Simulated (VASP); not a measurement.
NbC4: single point with PBE

Crystal: NbC4.

```
CELL_PARAMETERS angstrom
3.12839 0.00000 0.00000
-1.56419 2.70926 0.00000
0.00000 0.00000 8.06179
ATOMIC_POSITIONS crystal
Nb 0.00000 0.00000 0.50000
C 0.00000 0.00000 0.08069
C 0.00000 0.00000 0.91931
C 0.00000 0.00000 0.23984
C 0.00000 0.00000 0.76016
```

* Program: VASP 6.6.1
* Task: single point
* Functional: PBE
* Potentials or basis: VASP PAW PBE potentials, release 64 (Nb_sv, C)
* Cutoff: 600 eV
* k mesh: 12 × 12 × 6
* Occupations: gaussian, width 0.1 eV
* Spin: no spin polarisation
* Dipole correction: no
* Further INCAR settings: ALGO = Normal; EDIFF = 1e-06; NBANDS = 22

The pressure is -0.2 GPa, the largest force is 0.053 eV/Å and the band gap on the k mesh is zero (an odd number of electrons rules out a gap without spin polarisation).

Forces in eV/Å, atoms in the order of the input:
```
Nb   0.000  0.000  0.000
C    0.000  0.000 -0.053
C    0.000  0.000  0.053
C    0.000  0.000  0.053
C    0.000  0.000 -0.053
```

Levels at points of the mesh, in eV from the Fermi level:
| k point | band 13 | band 14 | band 15 | band 16 | band 17 | band 18 |
| --- | --- | --- | --- | --- | --- | --- |
| (0.00, 0.00, 0.00) | 0.13 | 0.13 | 0.64 | 0.64 | 3.33 | 3.33 |
| (0.50, 0.00, 0.00) | -2.05 | -0.63 | 0.42 | 0.59 | 2.77 | 4.00 |
| (0.00, 0.00, 0.50) | 0.64 | 0.64 | 0.69 | 0.69 | 2.00 | 2.00 |
| (0.50, 0.00, 0.50) | -2.05 | -1.56 | -0.02 | 1.28 | 3.07 | 3.88 |

Run time: 4.9 min on 1 thread of Intel Xeon 8259CL (shared host), peak memory 0.26 GiB.

Caveat: an odd number of electrons without spin polarisation forces a metal; a magnetic or distorted state may lie lower.
